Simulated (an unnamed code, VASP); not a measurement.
## One calculation of Ba, two programs

```xyz
2
Lattice="7.2059 0.0000 0.0000 -3.6030 6.2405 0.0000 0.0000 0.0000 3.7921" Properties=species:S:1:pos:R:3 pbc="T T T"
Ba    0.0000    4.1604    1.8961
Ba    3.6030    2.0802    1.8961
```

Change from the starting cell: strain +0.030 along x and y, -0.030 along z, atoms carried along.

Alike in both runs: task single point; functional PBEsol; k mesh 9 × 9 × 12; occupations gaussian, width 0.15 eV; no spin polarisation.

```csv
,VASP,unnamed code
version,VASP 6.6.1,unnamed code
potentials or method,"VASP PAW PBE potentials, release 64 (Ba_sv)","scalar-relativistic, plane waves, PAW"
plane-wave cutoff (eV),520,420
valence electrons in the cell,20,20
```

The unnamed code gave:

* gap on the k mesh at the Fermi level (eV): none
* pressure (GPa): -0.2
* traceless stress, the component that is largest in VASP (GPa): 0.54

Estimate VASP's values.

gap on the k mesh at the Fermi level (eV): none; pressure (GPa): -0.1; traceless stress, the component that is largest in VASP (GPa): 0.58.

VASP's potentials were made for PBE, not for PBEsol. A gap of «none» marks a metal or a gap that the smearing closes.

Spin-orbit coupling is off throughout.
